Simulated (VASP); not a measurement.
# PbSe2 (P1) in VASP: single point with r2SCAN

Aim: the single point of PbSe2 with r2SCAN.

Everything below comes from runs of VASP 6.6.1. Logs are shortened: lines on timing, memory, paths and dates and some standing lists are left out, and cuts for length are marked.

## 1. The cell of the first run

The typed cell holds 3 atoms: a = 5.001 Å, b = 5.001 Å, c = 5.001 Å, α = 60.00°, β = 60.00°, γ = 60.00°.

## 2. Single point, r2SCAN

File POSCAR:

```
PbSe2
1.0
    0.0000000000      3.5363334643      3.5363334643
    3.5363334643      0.0000000000      3.5363334643
    3.5363334643      3.5363334643      0.0000000000
Pb Se
1 2
Direct
   -0.0031596285     -0.0007613818      0.0044946270
    0.2481273355      0.2425478278      0.2480000851
    0.7601627582      0.7594498729      0.7402070609
```

File INCAR.step1:

```
SYSTEM = PbSe2
ALGO     = Normal         ! electronic algorithm
EDIFF    = 1E-4           ! SCF threshold, eV
ENCUT    = 520            ! plane-wave cutoff, eV
GGA      = PE             ! functional
ISMEAR   = -1             ! smearing method
LASPH    = .TRUE.         ! aspherical terms in the spheres
LCHARG   = .FALSE.        ! write CHGCAR
LREAL    = .FALSE.        ! projectors in reciprocal space
LWAVE    = .TRUE.         ! write WAVECAR
NBANDS   = 20             ! bands
NELM     = 60             ! most SCF steps
PREC     = Accurate       ! precision mode
SIGMA    = 0.026          ! smearing width, eV
```

File INCAR.step2:

```
SYSTEM = PbSe2
ALGO     = Normal         ! electronic algorithm
EDIFF    = 1E-6           ! SCF threshold, eV
ENCUT    = 520            ! plane-wave cutoff, eV
ISIF     = 2              ! what is computed and relaxed
ISMEAR   = -1             ! smearing method
ISTART   = 1            
LASPH    = .TRUE.         ! aspherical terms in the spheres
LCHARG   = .FALSE.        ! write CHGCAR
LMIXTAU  = .TRUE.       
LREAL    = .FALSE.        ! projectors in reciprocal space
LWAVE    = .FALSE.        ! write WAVECAR
METAGGA  = R2SCAN         ! meta-GGA
NBANDS   = 20             ! bands
NELM     = 60             ! most SCF steps
PREC     = Accurate       ! precision mode
SIGMA    = 0.026          ! smearing width, eV
```

File KPOINTS:

```
k-points
0
G
  4 4 4
  0 0 0
```

Potentials or basis: VASP PAW PBE potentials, release 64 (Pb_d, Se).

On the command line:

```console
$ cat potpaw_PBE.64/Pb_d/POTCAR potpaw_PBE.64/Se/POTCAR > POTCAR
$ cp INCAR.step1 INCAR
$ mpirun -np 1 vasp_std > vasp.out
$ cp INCAR.step2 INCAR
$ mpirun -np 1 vasp_std > vasp.out
```

OUTCAR:

```text
SYSTEM = PbSe2
   EDIFF = 1E-6
   ENCUT = 520
   ISIF = 2
   ISMEAR = -1
   ISTART = 1
   LASPH = .TRUE.
   LREAL = .FALSE.
   METAGGA = R2SCAN
   NELM = 60
   PREC = Accurate

 ion  position               nearest neighbor table
   1  0.997  0.999  0.004-   3 3.00   2 3.01   3 3.03   2 3.06   2 3.09   2 3.09   3 3.11   3 3.12

   2  0.248  0.243  0.248-   1 3.01   1 3.06   1 3.09   1 3.09
   3  0.760  0.759  0.740-   1 3.00   1 3.03   1 3.11   1 3.12

  LATTYP: Found a face centered cubic cell.
 ALAT       =     7.0726669286

  Lattice vectors:

 A1 = (   0.0000000000,   3.5363334643,   3.5363334643)
 A2 = (   3.5363334643,   0.0000000000,   3.5363334643)
 A3 = (   3.5363334643,   3.5363334643,   0.0000000000)

Analysis of symmetry for initial positions (statically):
=====================================================================
 Subroutine PRICEL returns:
 Original cell was already a primitive cell.

 Routine SETGRP: Setting up the symmetry group for a
 face centered cubic supercell.

 Subroutine GETGRP returns: Found  1 space group operations
 (whereof  1 operations were pure point group operations)
 out of a pool of 48 trial point group operations.

The static configuration has the point symmetry C_1 .

Analysis of symmetry for dynamics (positions and initial velocities):
=====================================================================
 Subroutine PRICEL returns:
 Original cell was already a primitive cell.

 Routine SETGRP: Setting up the symmetry group for a
 face centered cubic supercell.

 Subroutine GETGRP returns: Found  1 space group operations
 (whereof  1 operations were pure point group operations)
 out of a pool of 48 trial point group operations.

The dynamic configuration has the point symmetry C_1 .

 Subroutine INISYM returns: Found  1 space group operations
 (whereof  1 operations are pure point group operations),
 and found     1 'primitive' translations

----------------------------------------------------------------------------------------

                                     Primitive cell

  volume of cell :      88.4483

  direct lattice vectors                    reciprocal lattice vectors
     0.000000000  3.536333464  3.536333464    -0.141389381  0.141389381  0.141389381
     3.536333464  0.000000000  3.536333464     0.141389381 -0.141389381  0.141389381
     3.536333464  3.536333464  0.000000000     0.141389381  0.141389381 -0.141389381

  length of vectors
     5.001130746  5.001130746  5.001130746     0.244893592  0.244893592  0.244893592

  position of ions in fractional coordinates (direct lattice)
     0.996840371  0.999238618  0.004494627
     0.248127336  0.242547828  0.248000085
     0.760162758  0.759449873  0.740207061

  ion indices of the primitive-cell ions
   primitive index   ion index
                 1           1
                 2           2
                 3           3

----------------------------------------------------------------------------------------

 KPOINTS: k-points

Automatic generation of k-mesh.
 Grid dimensions read from file:
 generate k-points for:    4    4    4

 Generating k-lattice:

  Cartesian coordinates                     Fractional coordinates (reciprocal lattice)
    -0.035347345  0.035347345  0.035347345     0.250000000  0.000000000  0.000000000
     0.035347345 -0.035347345  0.035347345     0.000000000  0.250000000  0.000000000
     0.035347345  0.035347345 -0.035347345     0.000000000  0.000000000  0.250000000

  Length of vectors
     0.061223398  0.061223398  0.061223398

  Shift w.r.t. Gamma in fractional coordinates (k-lattice)
     0.000000000  0.000000000  0.000000000

 Subroutine IBZKPT returns following result:
 ===========================================

 Found     36 irreducible k-points:

 Following reciprocal coordinates:
            Coordinates               Weight
  0.000000  0.000000  0.000000      1.000000
  0.250000  0.000000  0.000000      2.000000
  0.000000  0.250000  0.000000      2.000000
  0.000000  0.000000  0.250000      2.000000
  0.250000  0.250000  0.250000      2.000000
  0.500000  0.000000  0.000000      1.000000
[... 16 lines left out ...]
  0.250000  0.500000  0.500000      2.000000
  0.500000  0.000000  0.250000      2.000000
 [... further k-points ...]
   k-points           NKPTS =     36   k-points in BZ     NKDIM =     36   number of bands    NBANDS=     20
   number of dos      NEDOS =    301   number of ions     NIONS =      3
   total plane-waves  NPLWV =  64000
   dimension x,y,z NGX =    40 NGY =   40 NGZ =   40
   dimension x,y,z NGXF=    80 NGYF=   80 NGZF=   80
   ions per type =               1   2
   NGX,Y,Z   is equivalent  to a cutoff of  13.30, 13.30, 13.30 a.u.
   NGXF,Y,Z  is equivalent  to a cutoff of  26.59, 26.59, 26.59 a.u.
 SYSTEM =  PbSe2
   PREC   = accura    normal or accurate (medium, high low for compatibility)
   ISTART =      1    job   : 0-new  1-cont  2-samecut
   ICHARG =      0    charge: 1-file 2-atom 10-const
   ISPIN  =      1    spin polarized calculation?
   LNONCOLLINEAR =      F non collinear calculations
   LSORBIT =      F    spin-orbit coupling
   LASPH  =      T    aspherical Exc in radial PAW
   ENCUT  =  520.0 eV  38.22 Ry    6.18 a.u.   9.30  9.30  9.30*2*pi/ulx,y,z
   NELM   =     60;   NELMIN=  2; NELMDL=  0     # of ELM steps
   EDIFF  = 0.1E-05   stopping-criterion for ELM
   LREAL  =      F    real-space projection
   EDIFFG = 0.1E-04   stopping-criterion for IOM
   NSW    =      0    number of steps for IOM
   IBRION =     -1    ionic relax: 0-MD 1-quasi-New 2-CG
   NFREE  =      0    steps in history (QN), initial steepest desc. (CG)
   ISIF   =      2    stress and relaxation
   ISYM   =      2    0-nonsym 1-usesym 2-fastsym
   POTIM  = 0.5000    time-step for ionic-motion
   TEBEG  =    0.0;   TEEND  =   0.0 temperature during run
   PSTRESS=    0.0 pullay stress
   NELECT =      26.0000    total number of electrons
   NUPDOWN=      -1.0000    fix difference up-down
   EMIN   =  10.00;   EMAX   =-10.00  energy-range for DOS
   EFERMI =   0.00;   METHOD = LEGACY
   ISMEAR =    -1;   SIGMA  =   0.03  broadening in eV -4-tet -1-fermi 0-gaus
   EFERMI_NEDOS =   21; number of points for ismear=-14 and -15
   IALGO  =     38    algorithm
   IMIX   =      4    mixing-type and parameters
     AMIX     =   0.40;   BMIX     =  1.00
     AMIX_MAG =   1.60;   BMIX_MAG =  1.00
  volume/ion in A,a.u.               =      29.48       198.96
  Fermi-wavevector in a.u.,A,eV,Ry     =   1.088519  2.057003 16.121188  1.184874
  Thomas-Fermi vector in A             =   2.224702
   LORBIT       =      0    0 simple, 1 ext, 2 COOP (PROOUT), +10 PAW based schemes
   METAGGA = R2SCAN    functional components
   LHFCALC =     F    Hartree Fock is set to
   AEXX    =    0.0000 exact exchange contribution
   IVDW    =     0    specifies the selected vdW correction
   LEPSILON=     F    determine dielectric tensor
   LRPA    =     F    only Hartree local field effects (RPA)
 non-spin polarized calculation
  energy-cutoff  :      520.00
  volume of cell :       88.45
 maximum number of plane-waves:      2421
 NGX is ok and might be reduce to    40
   NGX = 19   NGY = 19   NGZ = 19

 number of electron      25.9999999 magnetization

 Free energy of the ion-electron system (eV)
  ---------------------------------------------------
  ext. energy  EPLUGINS =         0.00000000
  ---------------------------------------------------
  free energy    TOTEN  =       -84.52711048 eV

  energy without entropy =      -84.50743612  energy(sigma->0) =      -84.51727330

 E-fermi :   2.9769     XC(G=0):  -9.5958

 val. band max:        2.9760231866   @ k =  -0.2500   0.5000  -0.2500
 cond. band min:       2.9770419372   @ k =   0.5000   0.0000   0.2500
 fundamental gap:      0.0010187506
 Fermi energy:         2.9768673907

 k-point     1 :       0.0000    0.0000    0.0000
  band No.  band energies     occupation
      1     -13.7973      2.00000
      2     -13.7945      2.00000
      3     -13.7903      2.00000
      4     -13.7492      2.00000
      5     -13.7481      2.00000
      6     -10.8388      2.00000
[... 12 lines left out ...]
     19      10.2831      0.00000
     20      10.2895      0.00000

 k-point     2 :       0.2500    0.0000    0.0000
  band No.  band energies     occupation
      1     -13.8148      2.00000
      2     -13.7912      2.00000
      3     -13.7876      2.00000
      4     -13.7487      2.00000
      5     -13.7482      2.00000
      6     -10.4762      2.00000
[... 12 lines left out ...]
     19      11.3976      0.00000
     20      11.4614      0.00000

 k-point     3 :       0.0000    0.2500    0.0000
  band No.  band energies     occupation
      1     -13.8146      2.00000
      2     -13.7910      2.00000
      3     -13.7880      2.00000
      4     -13.7489      2.00000
      5     -13.7482      2.00000
      6     -10.4776      2.00000
[... 12 lines left out ...]
     19      11.3838      0.00000
     20      11.4779      0.00000

 k-point     4 :       0.0000    0.0000    0.2500
  band No.  band energies     occupation
      1     -13.8160      2.00000
      2     -13.7914      2.00000
      3     -13.7854      2.00000
      4     -13.7490      2.00000
      5     -13.7473      2.00000
      6     -10.4729      2.00000
[... 12 lines left out ...]
     19      11.3887      0.00000
     20      11.4542      0.00000

 k-point     5 :       0.2500    0.2500    0.2500
  band No.  band energies     occupation
      1     -13.8178      2.00000
      2     -13.7892      2.00000
      3     -13.7853      2.00000
      4     -13.7488      2.00000
      5     -13.7473      2.00000
      6     -10.4728      2.00000
[... 12 lines left out ...]
     19      11.4246      0.00000
     20      11.4463      0.00000
[... 353 lines left out ...]
      6      -9.7450      2.00000
[... 12 lines left out ...]
     19      12.1238      0.00000
     20      13.0035      0.00000

 k-point    22 :      -0.2500    0.2500   -0.2500
  band No.  band energies     occupation
      1     -13.8313      2.00000
      2     -13.7982      2.00000
      3     -13.7780      2.00000
      4     -13.7516      2.00000
      5     -13.7457      2.00000
      6      -9.7606      2.00000
[... 12 lines left out ...]
     19      12.3549      0.00000
     20      12.9458      0.00000

 k-point    23 :       0.2500    0.5000    0.5000
  band No.  band energies     occupation
      1     -13.8377      2.00000
      2     -13.7912      2.00000
      3     -13.7778      2.00000
      4     -13.7514      2.00000
      5     -13.7447      2.00000
      6      -9.7468      2.00000
[... 12 lines left out ...]
     19      12.1504      0.00000
     20      12.9646      0.00000

 k-point    24 :       0.5000    0.0000    0.2500
  band No.  band energies     occupation
      1     -13.8340      2.00000
      2     -13.7943      2.00000
      3     -13.7792      2.00000
      4     -13.7515      2.00000
      5     -13.7455      2.00000
      6      -9.7555      2.00000
[... 12 lines left out ...]
     19      12.2741      0.00000
     20      12.9681      0.00000

 [... further k-points ...]

------------------------ aborting loop because EDIFF is reached ----------------------------------------

  FORCE on cell =-STRESS in cart. coord.  units (eV):
  Direction    XX          YY          ZZ          XY          YZ          ZX
  --------------------------------------------------------------------------------------
  -------------------------------------------------------------------------------------
  Total        0.1830420      0.2063196      0.0774979      0.3546242      0.1120515      0.0607407
  in kB        3.3156722      3.7373303      1.4038182      6.4237607      2.0297324      1.1002740
  external PRESSURE =       2.8189403 kB  Pullay stress =       0.0000000 kB

 VOLUME and BASIS-vectors are now :
 -----------------------------------------------------------------------------
  energy-cutoff  :      520.00
  volume of cell :       88.45
      direct lattice vectors                 reciprocal lattice vectors
     0.000000000  3.536333464  3.536333464    -0.141389381  0.141389381  0.141389381
     3.536333464  0.000000000  3.536333464     0.141389381 -0.141389381  0.141389381
     3.536333464  3.536333464  0.000000000     0.141389381  0.141389381 -0.141389381

 POSITION                                       TOTAL-FORCE (eV/Angst)
 -----------------------------------------------------------------------------------
      3.54954      3.54105      7.05880        -0.048411     -0.027116      0.040147
      1.73474      1.75447      1.73519         0.037865      0.051963      0.024822
      5.30329      5.30581      5.37386         0.010546     -0.024847     -0.064970
 -----------------------------------------------------------------------------------
    total drift:                                0.000090     -0.000067     -0.000121

  FREE ENERGIE OF THE ION-ELECTRON SYSTEM (eV)
  ---------------------------------------------------
  free  energy   TOTEN  =       -84.5271104762 eV

  energy  without entropy=      -84.5074361157  energy(sigma->0) =      -84.51727330
```

It took 2.4 min on 1 thread of Intel Xeon 6975P-C (Granite Rapids), shared host; peak memory 0.28 GiB.

What came out:

```yaml
Free_energy: -84.5271 eV
Pressure: 0.3 GPa
Largest_force: 0.070 eV/Å
Band_gap_on_the_k_mesh: zero (band 13 reaches 3.52 eV, above the bottom of band 14 at 2.22 eV)
```

Forces on the atoms (eV/Å):
```
Pb  -0.048 -0.027  0.040
Se   0.038  0.052  0.025
Se   0.011 -0.025 -0.065
```

Stress tensor (GPa, compression positive):
```
0.33 0.64 0.11
0.64 0.37 0.20
0.11 0.20 0.14
```

Caveat: the k points lie up to 0.38 Å⁻¹ apart; the PAW data sets were made with another functional, which shifts forces and pressure a little; spin-orbit coupling is left out, which moves the levels of the heavy elements.
